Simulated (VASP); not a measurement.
# TaN (C2/m) in VASP: a series of runs, part 2 of 2

VASP 6.6.1.

## Step 3: Single point, PBE (engineering shear strain xz -0.2000, normal strain along z -0.0133)

INCAR reads:

```
SYSTEM = TaN
ALGO = Normal ; EDIFF = 1E-6
ENCUT = 700 ; GGA = PE
GGA_COMPAT = .FALSE. ; ISIF = 2
ISMEAR = 0 ; LASPH = .TRUE.
LCHARG = .FALSE. ; LREAL = .FALSE.
LWAVE = .FALSE. ; NBANDS = 16
NELM = 120 ; PREC = Accurate
SIGMA = 0.15
```

KPOINTS reads:

```
k-points
0
G
  18 18 18
  0 0 0
```

POSCAR reads:

```
TaN
1.0
   -0.2208112257      2.2081122570      2.1787443640
    1.9873010313      0.0000000000      1.9579331383
    2.2081122570      2.2081122570     -0.2208112257
Ta N
1 1
Direct
    0.5000000000      0.5000000000      0.5000000000
    0.0000000000      0.0000000000      0.0000000000
```

Potentials or basis: VASP PAW PBE potentials, release 64 (Ta_sv_GW, N).

Launch:

```bash
cat potpaw_PBE.64/Ta_sv_GW/POTCAR potpaw_PBE.64/N/POTCAR > POTCAR
mpirun -np 1 vasp_std > vasp.out
```

OUTCAR:

```text
SYSTEM = TaN
   EDIFF = 1E-6
   ENCUT = 700
   GGA = PE
   ISIF = 2
   ISMEAR = 0
   LASPH = .TRUE.
   LREAL = .FALSE.
   NELM = 120
   PREC = Accurate

 ion  position               nearest neighbor table
   1  0.500  0.500  0.500-   2 2.19   2 2.19   2 2.21   2 2.21   2 2.22   2 2.22
   2  0.000  0.000  0.000-   1 2.19   1 2.19   1 2.21   1 2.21   1 2.22   1 2.22

  LATTYP: Found a base centered monoclinic cell.
 ALAT       =     4.3798103160
 B/A-ratio  =     1.0083141039
 C/A-ratio  =     0.6369634580
 COS(beta)  =    -0.6264195622

  Lattice vectors:

 A1 = (   0.2208112257,  -2.2081122570,  -2.1787443640)
 A2 = (   0.2208112257,   2.2081122570,  -2.1787443640)
 A3 = (   1.9873010313,   0.0000000000,   1.9579331383)

Analysis of symmetry for initial positions (statically):
=====================================================================
 Subroutine PRICEL returns:
 Original cell was already a primitive cell.

 Routine SETGRP: Setting up the symmetry group for a
 base centered monoclinic supercell.

 Subroutine GETGRP returns: Found  4 space group operations
 (whereof  4 operations were pure point group operations)
 out of a pool of  4 trial point group operations.

The static configuration has the point symmetry C_2h.

Analysis of symmetry for dynamics (positions and initial velocities):
=====================================================================
 Subroutine PRICEL returns:
 Original cell was already a primitive cell.

 Routine SETGRP: Setting up the symmetry group for a
 base centered monoclinic supercell.

 Subroutine GETGRP returns: Found  4 space group operations
 (whereof  4 operations were pure point group operations)
 out of a pool of  4 trial point group operations.

The dynamic configuration has the point symmetry C_2h.

 Subroutine INISYM returns: Found  4 space group operations
 (whereof  4 operations are pure point group operations),
 and found     1 'primitive' translations

----------------------------------------------------------------------------------------

                                     Primitive cell

  volume of cell :      21.0307

  direct lattice vectors                    reciprocal lattice vectors
    -0.220811226  2.208112257  2.178744364    -0.205572197  0.226437763  0.208655664
     1.987301031  0.000000000  1.957933138     0.251940122 -0.226437763  0.255023589
     2.208112257  2.208112257 -0.220811226     0.205572197  0.226437763 -0.208655664

  length of vectors
     3.109894587  2.789779124  3.130539423     0.370231245  0.424010515  0.370231245

  position of ions in fractional coordinates (direct lattice)
     0.500000000  0.500000000  0.500000000
     0.000000000  0.000000000  0.000000000

  ion indices of the primitive-cell ions
   primitive index   ion index
                 1           1
                 2           2

----------------------------------------------------------------------------------------

 KPOINTS: k-points

Automatic generation of k-mesh.
 Grid dimensions read from file:
 generate k-points for:   18   18   18

 Generating k-lattice:

  Cartesian coordinates                     Fractional coordinates (reciprocal lattice)
    -0.011420678  0.012579876  0.011591981     0.055555556  0.000000000 -0.000000000
     0.013996673 -0.012579876  0.014167977     0.000000000  0.055555556  0.000000000
     0.011420678  0.012579876 -0.011591981    -0.000000000 -0.000000000  0.055555556

  Length of vectors
     0.020568402  0.023556140  0.020568402

  Shift w.r.t. Gamma in fractional coordinates (k-lattice)
     0.000000000  0.000000000  0.000000000

 Subroutine IBZKPT returns following result:
 ===========================================

 Found   1550 irreducible k-points:

 Following reciprocal coordinates:
            Coordinates               Weight
  0.000000  0.000000  0.000000      1.000000
  0.055556  0.000000  0.000000      4.000000
  0.111111  0.000000  0.000000      4.000000
  0.166667  0.000000 -0.000000      4.000000
  0.222222 -0.000000 -0.000000      4.000000
  0.277778  0.000000  0.000000      4.000000
[... 16 lines left out ...]
 -0.333333  0.055556  0.000000      4.000000
 -0.277778  0.055556  0.000000      4.000000
 [... further k-points ...]
   k-points           NKPTS =   1550   k-points in BZ     NKDIM =   1550   number of bands    NBANDS=     16
   number of dos      NEDOS =    301   number of ions     NIONS =      2
   total plane-waves  NPLWV =  18816
   dimension x,y,z NGX =    28 NGY =   24 NGZ =   28
   dimension x,y,z NGXF=    56 NGYF=   48 NGZF=   56
   ions per type =               1   1
   NGX,Y,Z   is equivalent  to a cutoff of  14.97, 14.30, 14.87 a.u.
   NGXF,Y,Z  is equivalent  to a cutoff of  29.94, 28.60, 29.74 a.u.
 SYSTEM =  TaN
   PREC   = accura    normal or accurate (medium, high low for compatibility)
   ISTART =      0    job   : 0-new  1-cont  2-samecut
   ICHARG =      2    charge: 1-file 2-atom 10-const
   ISPIN  =      1    spin polarized calculation?
   LNONCOLLINEAR =      F non collinear calculations
   LSORBIT =      F    spin-orbit coupling
   LASPH  =      T    aspherical Exc in radial PAW
   ENCUT  =  700.0 eV  51.45 Ry    7.17 a.u.   6.71  6.02  6.75*2*pi/ulx,y,z
   NELM   =    120;   NELMIN=  2; NELMDL= -5     # of ELM steps
   EDIFF  = 0.1E-05   stopping-criterion for ELM
   LREAL  =      F    real-space projection
   EDIFFG = 0.1E-04   stopping-criterion for IOM
   NSW    =      0    number of steps for IOM
   IBRION =     -1    ionic relax: 0-MD 1-quasi-New 2-CG
   NFREE  =      0    steps in history (QN), initial steepest desc. (CG)
   ISIF   =      2    stress and relaxation
   ISYM   =      2    0-nonsym 1-usesym 2-fastsym
   POTIM  = 0.5000    time-step for ionic-motion
   TEBEG  =    0.0;   TEEND  =   0.0 temperature during run
   PSTRESS=    0.0 pullay stress
   NELECT =      18.0000    total number of electrons
   NUPDOWN=      -1.0000    fix difference up-down
   EMIN   =  10.00;   EMAX   =-10.00  energy-range for DOS
   EFERMI =   0.00;   METHOD = LEGACY
   ISMEAR =     0;   SIGMA  =   0.15  broadening in eV -4-tet -1-fermi 0-gaus
   EFERMI_NEDOS =   21; number of points for ismear=-14 and -15
   IALGO  =     38    algorithm
   IMIX   =      4    mixing-type and parameters
     AMIX     =   0.40;   BMIX     =  1.00
     AMIX_MAG =   1.60;   BMIX_MAG =  1.00
  volume/ion in A,a.u.               =      10.52        70.96
  Fermi-wavevector in a.u.,A,eV,Ry     =   1.554345  2.937286 32.871523  2.415989
  Thomas-Fermi vector in A             =   2.658445
   LORBIT       =      0    0 simple, 1 ext, 2 COOP (PROOUT), +10 PAW based schemes
   GGA     = PE    functional components
   LHFCALC =     F    Hartree Fock is set to
   AEXX    =    0.0000 exact exchange contribution
   IVDW    =     0    specifies the selected vdW correction
   LEPSILON=     F    determine dielectric tensor
   LRPA    =     F    only Hartree local field effects (RPA)
 non-spin polarized calculation
 Gauss-broadening in eV      SIGMA  =   0.15
  energy-cutoff  :      700.00
  volume of cell :       21.03
 maximum number of plane-waves:       902
   NGX = 13   NGY = 13   NGZ = 13

 number of electron      17.9999999 magnetization

 Free energy of the ion-electron system (eV)
  ---------------------------------------------------
  ext. energy  EPLUGINS =         0.00000000
  ---------------------------------------------------
  free energy    TOTEN  =       -24.20979356 eV

  energy without entropy =      -24.20068375  energy(sigma->0) =      -24.20523866

 E-fermi :  13.5888     XC(G=0): -13.8430

 val. band max:       13.5863040024   @ k =  -0.3333   0.3333   0.1667
 cond. band min:      13.5890169267   @ k =  -0.2778  -0.1111   0.0556
 fundamental gap:      0.0027129243
 Fermi energy:        13.5887794093

 k-point     1 :       0.0000    0.0000    0.0000
  band No.  band energies     occupation
      1     -55.6302      2.00000
      2     -21.9246      2.00000
      3     -21.9074      2.00000
      4     -21.4494      2.00000
      5      -4.8930      2.00000
      6       9.8301      2.00000
[... 8 lines left out ...]
     15      23.5707      0.00000
     16      35.3863      0.00000
[... 419 lines left out ...]
 k-point    24 :      -0.2778    0.0556    0.0000
  band No.  band energies     occupation
      1     -55.6006      2.00000
      2     -22.4240      2.00000
      3     -21.9092      2.00000
      4     -21.5361      2.00000
      5      -3.2349      2.00000
      6       5.2369      2.00000
[... 8 lines left out ...]
     15      25.2647      0.00000
     16      28.7954      0.00000

 [... further k-points ...]

------------------------ aborting loop because EDIFF is reached ----------------------------------------

  FORCE on cell =-STRESS in cart. coord.  units (eV):
  Direction    XX          YY          ZZ          XY          YZ          ZX
  --------------------------------------------------------------------------------------
  -------------------------------------------------------------------------------------
  Total        1.5599923     -0.3727600      2.6051395      0.0000000      0.0000000      1.0306649
  in kB      118.8443149    -28.3978342    198.4663718      0.0000000      0.0000000     78.5187587
  external PRESSURE =      96.3042842 kB  Pullay stress =       0.0000000 kB

 VOLUME and BASIS-vectors are now :
 -----------------------------------------------------------------------------
  energy-cutoff  :      700.00
  volume of cell :       21.03
      direct lattice vectors                 reciprocal lattice vectors
    -0.220811226  2.208112257  2.178744364    -0.205572197  0.226437763  0.208655664
     1.987301031  0.000000000  1.957933138     0.251940122 -0.226437763  0.255023589
     2.208112257  2.208112257 -0.220811226     0.205572197  0.226437763 -0.208655664

 POSITION                                       TOTAL-FORCE (eV/Angst)
 -----------------------------------------------------------------------------------
      1.98730      2.20811      1.95793         0.000000     -0.000000      0.000000
      0.00000      0.00000      0.00000        -0.000000      0.000000     -0.000000
 -----------------------------------------------------------------------------------
    total drift:                                0.000000      0.000000      0.000000

  FREE ENERGIE OF THE ION-ELECTRON SYSTEM (eV)
  ---------------------------------------------------
  free  energy   TOTEN  =       -24.2097935648 eV

  energy  without entropy=      -24.2006837527  energy(sigma->0) =      -24.20523866
```

OSZICAR:

```text
N       E                     dE             d eps       ncg     rms          rms(c)
DAV:   1     0.133676522020E+03    0.13368E+03   -0.13307E+04 49720   0.145E+03
DAV:   2    -0.223746176875E+02   -0.15605E+03   -0.14992E+03 72520   0.375E+02
DAV:   3    -0.282706494777E+02   -0.58960E+01   -0.58801E+01 58616   0.656E+01
DAV:   4    -0.284095474626E+02   -0.13890E+00   -0.13889E+00 69440   0.714E+00
DAV:   5    -0.284131770840E+02   -0.36296E-02   -0.36296E-02 59616   0.828E-01    0.494E+01
DAV:   6    -0.243525797039E+02    0.40606E+01   -0.90872E+00 62608   0.277E+01    0.513E+01
DAV:   7    -0.242581313370E+02    0.94448E-01   -0.52717E-01 51048   0.619E+00    0.250E+01
DAV:   8    -0.242110221308E+02    0.47109E-01   -0.12735E-01 64912   0.307E+00    0.305E+00
DAV:   9    -0.242098049699E+02    0.12172E-02   -0.58838E-03 63840   0.724E-01    0.109E+00
DAV:  10    -0.242097797088E+02    0.25261E-04   -0.11638E-03 52656   0.356E-01    0.129E-01
DAV:  11    -0.242097984901E+02   -0.18781E-04   -0.99615E-05 56400   0.118E-01    0.190E-01
DAV:  12    -0.242097933321E+02    0.51580E-05   -0.11831E-05 64720   0.363E-02    0.356E-02
DAV:  13    -0.242097935648E+02   -0.23270E-06   -0.93639E-07 30136   0.836E-03
   1 F= -.24209794E+02 E0= -.24205239E+02  d E =-.910981E-02
```

Run time: 6 min. Hardware: 1 thread of Intel Xeon Platinum 8488C (Sapphire Rapids), shared host; peak memory 0.92 GiB.

Results:

| Property | Result |
| --- | --- |
| Free energy | -24.2098 eV |
| Pressure | 9.6 GPa |
| Band gap on the k mesh | zero (bands 9 and 10 overlap by 3.95 eV) |

Caveat: the cell differs from its parent crystal (engineering shear strain xz -0.2000, normal strain along z -0.0133); the stress differs along the axes, from -3 to 20 GPa; spin-orbit coupling is left out, which moves the levels of the heavy elements.
